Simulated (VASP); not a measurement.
# CdTe in VASP: further runs

The runs below take CdTe through single point, with PBE.

Everything below comes from runs of VASP 6.6.1. Logs are shortened: lines on timing, memory, paths and dates and some standing lists are left out, and cuts for length are marked.

## Step 1: The cell of the first run

Symmetry: F-43m, No. 216, cubic system. The conventional cell has a = 6.410 Å, b = 6.410 Å, c = 6.410 Å, α = 90.00°, β = 90.00°, γ = 90.00°. Within 3.7 Å of Cd (site symmetry -43m) lie 4 Te at 2.78 Å. Te (site symmetry -43m) has 4 Cd at 2.78 Å within 3.7 Å.

## Step 2: Single point, PBE

The input, INCAR:

```
  ALGO = Normal
  EDIFF = 1E-6
  ENCUT = 520
  GGA = PE
  ISIF = 2
  ISMEAR = 0
  LASPH = T
  LCHARG = F
  LREAL = F
  LWAVE = F
  NBANDS = 16
  NELM = 60
  PREC = Accurate
  SIGMA = 0.01
```

The input, KPOINTS:

```
k-points
0
Gamma
  4 4 4
```

The input, POSCAR:

```
CdTe
1.0
    0.0000000000      3.2050000000      3.2050000000
    3.2050000000      0.0000000000      3.2050000000
    3.2050000000      3.2050000000      0.0000000000
Cd Te
1 1
Direct
    0.0000000000      0.0000000000      0.0000000000
    0.2500000000      0.2500000000      0.2500000000
```

Potentials or basis: VASP PAW PBE potentials, release 64 (Cd, Te).

Run with:

```
$ cat potpaw_PBE.64/Cd/POTCAR potpaw_PBE.64/Te/POTCAR > POTCAR
$ mpirun -np 1 vasp_std > vasp.out
```

OUTCAR:

```text
EDIFF = 1E-6
   ENCUT = 520
   GGA = PE
   ISIF = 2
   ISMEAR = 0
   LASPH = T
   LREAL = F
   NELM = 60
   PREC = Accurate

 ion  position               nearest neighbor table
   1  0.000  0.000  0.000-   2 2.78   2 2.78   2 2.78   2 2.78
   2  0.250  0.250  0.250-   1 2.78   1 2.78   1 2.78   1 2.78

  LATTYP: Found a face centered cubic cell.
 ALAT       =     6.4100000000

  Lattice vectors:

 A1 = (   0.0000000000,   3.2050000000,   3.2050000000)
 A2 = (   3.2050000000,   0.0000000000,   3.2050000000)
 A3 = (   3.2050000000,   3.2050000000,   0.0000000000)

Analysis of symmetry for initial positions (statically):
=====================================================================
 Subroutine PRICEL returns:
 Original cell was already a primitive cell.

 Routine SETGRP: Setting up the symmetry group for a
 face centered cubic supercell.

 Subroutine GETGRP returns: Found 24 space group operations
 (whereof 24 operations were pure point group operations)
 out of a pool of 48 trial point group operations.

The static configuration has the point symmetry T_d .

Analysis of symmetry for dynamics (positions and initial velocities):
=====================================================================
 Subroutine PRICEL returns:
 Original cell was already a primitive cell.

 Routine SETGRP: Setting up the symmetry group for a
 face centered cubic supercell.

 Subroutine GETGRP returns: Found 24 space group operations
 (whereof 24 operations were pure point group operations)
 out of a pool of 48 trial point group operations.

The dynamic configuration has the point symmetry T_d .

 Subroutine INISYM returns: Found 24 space group operations
 (whereof 24 operations are pure point group operations),
 and found     1 'primitive' translations

----------------------------------------------------------------------------------------

                                     Primitive cell

  volume of cell :      65.8437

  direct lattice vectors                    reciprocal lattice vectors
     0.000000000  3.205000000  3.205000000    -0.156006240  0.156006240  0.156006240
     3.205000000  0.000000000  3.205000000     0.156006240 -0.156006240  0.156006240
     3.205000000  3.205000000  0.000000000     0.156006240  0.156006240 -0.156006240

  length of vectors
     4.532554467  4.532554467  4.532554467     0.270210734  0.270210734  0.270210734

  position of ions in fractional coordinates (direct lattice)
     0.000000000  0.000000000  0.000000000
     0.250000000  0.250000000  0.250000000

  ion indices of the primitive-cell ions
   primitive index   ion index
                 1           1
                 2           2

----------------------------------------------------------------------------------------

 KPOINTS: k-points

Automatic generation of k-mesh.
 Grid dimensions read from file:
 generate k-points for:    4    4    4

 Generating k-lattice:

  Cartesian coordinates                     Fractional coordinates (reciprocal lattice)
    -0.039001560  0.039001560  0.039001560     0.250000000  0.000000000  0.000000000
     0.039001560 -0.039001560  0.039001560     0.000000000  0.250000000  0.000000000
     0.039001560  0.039001560 -0.039001560     0.000000000  0.000000000  0.250000000

  Length of vectors
     0.067552684  0.067552684  0.067552684

  Shift w.r.t. Gamma in fractional coordinates (k-lattice)
     0.000000000  0.000000000  0.000000000

 Subroutine IBZKPT returns following result:
 ===========================================

 Found      8 irreducible k-points:

 Following reciprocal coordinates:
            Coordinates               Weight
  0.000000  0.000000  0.000000      1.000000
  0.250000  0.000000  0.000000      8.000000
  0.500000  0.000000  0.000000      4.000000
  0.250000  0.250000  0.000000      6.000000
  0.500000  0.250000  0.000000     24.000000
 -0.250000  0.250000  0.000000     12.000000
  0.500000  0.500000  0.000000      3.000000
 -0.250000  0.500000  0.250000      6.000000
   k-points           NKPTS =      8   k-points in BZ     NKDIM =      8   number of bands    NBANDS=     16
   number of dos      NEDOS =    301   number of ions     NIONS =      2
   total plane-waves  NPLWV =  46656
   dimension x,y,z NGX =    36 NGY =   36 NGZ =   36
   dimension x,y,z NGXF=    72 NGYF=   72 NGZF=   72
   ions per type =               1   1
   NGX,Y,Z   is equivalent  to a cutoff of  13.20, 13.20, 13.20 a.u.
   NGXF,Y,Z  is equivalent  to a cutoff of  26.41, 26.41, 26.41 a.u.
 SYSTEM =  unknown system
   PREC   = accura    normal or accurate (medium, high low for compatibility)
   ISTART =      0    job   : 0-new  1-cont  2-samecut
   ICHARG =      2    charge: 1-file 2-atom 10-const
   ISPIN  =      1    spin polarized calculation?
   LNONCOLLINEAR =      F non collinear calculations
   LSORBIT =      F    spin-orbit coupling
   LASPH  =      T    aspherical Exc in radial PAW
   ENCUT  =  520.0 eV  38.22 Ry    6.18 a.u.   8.43  8.43  8.43*2*pi/ulx,y,z
   NELM   =     60;   NELMIN=  2; NELMDL= -5     # of ELM steps
   EDIFF  = 0.1E-05   stopping-criterion for ELM
   LREAL  =      F    real-space projection
   EDIFFG = 0.1E-04   stopping-criterion for IOM
   NSW    =      0    number of steps for IOM
   IBRION =     -1    ionic relax: 0-MD 1-quasi-New 2-CG
   NFREE  =      0    steps in history (QN), initial steepest desc. (CG)
   ISIF   =      2    stress and relaxation
   ISYM   =      2    0-nonsym 1-usesym 2-fastsym
   POTIM  = 0.5000    time-step for ionic-motion
   TEBEG  =    0.0;   TEEND  =   0.0 temperature during run
   PSTRESS=    0.0 pullay stress
   NELECT =      18.0000    total number of electrons
   NUPDOWN=      -1.0000    fix difference up-down
   EMIN   =  10.00;   EMAX   =-10.00  energy-range for DOS
   EFERMI =   0.00;   METHOD = LEGACY
   ISMEAR =     0;   SIGMA  =   0.01  broadening in eV -4-tet -1-fermi 0-gaus
   EFERMI_NEDOS =   21; number of points for ismear=-14 and -15
   IALGO  =     38    algorithm
   IMIX   =      4    mixing-type and parameters
     AMIX     =   0.40;   BMIX     =  1.00
     AMIX_MAG =   1.60;   BMIX_MAG =  1.00
  volume/ion in A,a.u.               =      32.92       222.17
  Fermi-wavevector in a.u.,A,eV,Ry     =   1.062497  2.007828 15.359610  1.128899
  Thomas-Fermi vector in A             =   2.197950
   LORBIT       =      0    0 simple, 1 ext, 2 COOP (PROOUT), +10 PAW based schemes
   GGA     = PE    functional components
   LHFCALC =     F    Hartree Fock is set to
   AEXX    =    0.0000 exact exchange contribution
   IVDW    =     0    specifies the selected vdW correction
   LEPSILON=     F    determine dielectric tensor
   LRPA    =     F    only Hartree local field effects (RPA)
 non-spin polarized calculation
 Gauss-broadening in eV      SIGMA  =   0.01
  energy-cutoff  :      520.00
  volume of cell :       65.84
 maximum number of plane-waves:      1807
 NGX is ok and might be reduce to    36
   NGX = 17   NGY = 17   NGZ = 17

 number of electron      17.9999995 magnetization

 Free energy of the ion-electron system (eV)
  ---------------------------------------------------
  ext. energy  EPLUGINS =         0.00000000
  ---------------------------------------------------
  free energy    TOTEN  =        -4.66094250 eV

  energy without entropy =       -4.66094250  energy(sigma->0) =       -4.66094250

 E-fermi :   2.7698     XC(G=0):  -8.7179

 val. band max:        2.6815855410   @ k =   0.0000   0.0000   0.0000
 cond. band min:       3.5433746668   @ k =   0.0000   0.0000   0.0000
 fundamental gap:      0.8617891257
 Fermi energy:         2.7698426175

 k-point     1 :       0.0000    0.0000    0.0000
  band No.  band energies     occupation
      1      -8.6822      2.00000
      2      -5.7550      2.00000
      3      -5.7550      2.00000
      4      -5.7550      2.00000
      5      -5.4717      2.00000
      6      -5.4717      2.00000
[... 8 lines left out ...]
     15      12.0820      0.00000
     16      12.0820      0.00000

 k-point     2 :       0.2500    0.0000    0.0000
  band No.  band energies     occupation
      1      -8.4667      2.00000
      2      -5.7159      2.00000
      3      -5.7159      2.00000
      4      -5.5455      2.00000
      5      -5.4722      2.00000
      6      -5.4722      2.00000
[... 8 lines left out ...]
     15      11.1333      0.00000
     16      11.1333      0.00000

 k-point     3 :       0.5000    0.0000    0.0000
  band No.  band energies     occupation
      1      -8.2549      2.00000
      2      -5.6861      2.00000
      3      -5.6861      2.00000
      4      -5.4617      2.00000
      5      -5.4617      2.00000
      6      -5.0865      2.00000
[... 8 lines left out ...]
     15      13.0584      0.00000
     16      13.0584      0.00000

 k-point     4 :       0.2500    0.2500    0.0000
  band No.  band energies     occupation
      1      -8.3969      2.00000
      2      -5.6704      2.00000
      3      -5.6704      2.00000
      4      -5.5892      2.00000
      5      -5.4550      2.00000
      6      -5.4428      2.00000
[... 8 lines left out ...]
     15      12.6109      0.00000
     16      13.4489      0.00000

 k-point     5 :       0.5000    0.2500    0.0000
  band No.  band energies     occupation
      1      -8.1910      2.00000
      2      -5.6504      2.00000
      3      -5.6286      2.00000
      4      -5.5177      2.00000
      5      -5.4542      2.00000
      6      -5.0292      2.00000
[... 8 lines left out ...]
     15      13.2731      0.00000
     16      13.7764      0.00000

 k-point     6 :      -0.2500    0.2500    0.0000
  band No.  band energies     occupation
      1      -8.2578      2.00000
      2      -5.6675      2.00000
      3      -5.6662      2.00000
      4      -5.4808      2.00000
      5      -5.4805      2.00000
      6      -5.1774      2.00000
[... 8 lines left out ...]
     15      12.3072      0.00000
     16      13.8908      0.00000

 k-point     7 :       0.5000    0.5000    0.0000
  band No.  band energies     occupation
      1      -8.1255      2.00000
      2      -5.5909      2.00000
      3      -5.5750      2.00000
      4      -5.5750      2.00000
      5      -5.4383      2.00000
      6      -4.9333      2.00000
[... 8 lines left out ...]
     15      13.5359      0.00000
     16      14.3486      0.00000

 k-point     8 :      -0.2500    0.5000    0.2500
  band No.  band energies     occupation
      1      -8.1275      2.00000
      2      -5.6197      2.00000
      3      -5.6169      2.00000
      4      -5.5037      2.00000
      5      -5.4725      2.00000
      6      -4.8403      2.00000
[... 8 lines left out ...]
     15      13.9205      0.00000
     16      14.1022      0.00000

------------------------ aborting loop because EDIFF is reached ----------------------------------------

  FORCE on cell =-STRESS in cart. coord.  units (eV):
  Direction    XX          YY          ZZ          XY          YZ          ZX
  --------------------------------------------------------------------------------------
  -------------------------------------------------------------------------------------
  Total        1.9118065      1.9118065      1.9118065      0.0000000     -0.0000000      0.0000000
  in kB       46.5200752     46.5200752     46.5200752      0.0000000     -0.0000000      0.0000000
  external PRESSURE =      46.5200752 kB  Pullay stress =       0.0000000 kB

 VOLUME and BASIS-vectors are now :
 -----------------------------------------------------------------------------
  energy-cutoff  :      520.00
  volume of cell :       65.84
      direct lattice vectors                 reciprocal lattice vectors
     0.000000000  3.205000000  3.205000000    -0.156006240  0.156006240  0.156006240
     3.205000000  0.000000000  3.205000000     0.156006240 -0.156006240  0.156006240
     3.205000000  3.205000000  0.000000000     0.156006240  0.156006240 -0.156006240

 POSITION                                       TOTAL-FORCE (eV/Angst)
 -----------------------------------------------------------------------------------
      0.00000      0.00000      0.00000         0.000000     -0.000000     -0.000000
      1.60250      1.60250      1.60250        -0.000000      0.000000      0.000000
 -----------------------------------------------------------------------------------
    total drift:                               -0.000000     -0.000000     -0.000000

  FREE ENERGIE OF THE ION-ELECTRON SYSTEM (eV)
  ---------------------------------------------------
  free  energy   TOTEN  =        -4.6609424972 eV

  energy  without entropy=       -4.6609424972  energy(sigma->0) =       -4.66094250
```

It took 13 s on 1 thread of Intel Xeon Platinum 8259CL at 2.50GHz (Skylake/Cascade Lake), shared host; peak memory 0.2 GiB.

Results:

* Free energy: -4.6609 eV
* Pressure: 4.7 GPa
* Band gap on the k mesh: 0.86 eV, direct

Caveat: the k points lie up to 0.42 Å⁻¹ apart; spin-orbit coupling is left out, which moves the levels of the heavy elements.

## Step 3: Single point, PBE

The input, INCAR:

```
  PREC = Accurate
  ENCUT = 520
  EDIFF = 1E-6
  ISMEAR = 0
  SIGMA = 0.01
  LREAL = F
  LASPH = T
  NELM = 80
  ALGO = Normal
  ISIF = 2
  LWAVE = F
  LCHARG = T
  GGA = PE
  LELF = T
  LVHAR = T
  NBANDS = 16
```

The input, KPOINTS:

```
regular mesh
0
Gamma
  4 4 4
```

Edit POSCAR of step 2 so:

```diff
@@ -8,3 +8,3 @@
 Direct
-    0.0000000000      0.0000000000      0.0000000000
+   -0.0031201248      0.0031201248      0.0031201248
     0.2500000000      0.2500000000      0.2500000000
```

Potentials or basis: VASP PAW PBE potentials, release 64 (Cd, Te).

Run with:

```
$ cat potpaw_PBE.64/Cd/POTCAR potpaw_PBE.64/Te/POTCAR > POTCAR
$ mpirun -np 1 vasp_std > vasp.out
```

It took 24 s on 1 thread of Intel Xeon Platinum 8259CL at 2.50GHz (Skylake/Cascade Lake), shared host; peak memory 0.21 GiB.

The run converged. Its results:

```
Free energy            : -4.6599 eV
Pressure               : 4.7 GPa
Largest force          : 0.106 eV/Å
Band gap on the k mesh : 0.85 eV, direct
```

Forces in eV/Å, atoms in the order of the input:
```
Cd  -0.106  0.000  0.000
Te   0.106  0.000  0.000
```

Stress tensor (GPa, compression positive):
```
4.65 0.00 0.00
0.00 4.66 0.38
0.00 0.38 4.66
```

Levels at points of the mesh, in eV from the valence-band top:
```csv
k point,band 7,band 8,band 9,band 10,band 11,band 12
"(0.00, 0.00, 0.00)",-0.03,-0.01,0.00,0.85,4.53,4.54
"(0.50, 0.00, 0.00)",-4.67,-0.87,-0.83,1.84,5.11,5.19
"(0.00, 0.50, 0.00)",-4.62,-0.86,-0.82,1.81,5.09,5.17
"(0.50, 0.50, 0.00)",-4.50,-2.00,-2.00,2.50,2.63,9.01
"(0.00, 0.50, 0.50)",-4.50,-2.01,-1.99,2.49,2.64,9.01
```

Caveat: the k points lie up to 0.42 Å⁻¹ apart; spin-orbit coupling is left out, which moves the levels of the heavy elements. A hybrid or GW would open this gap; PBE tends to underestimate it.
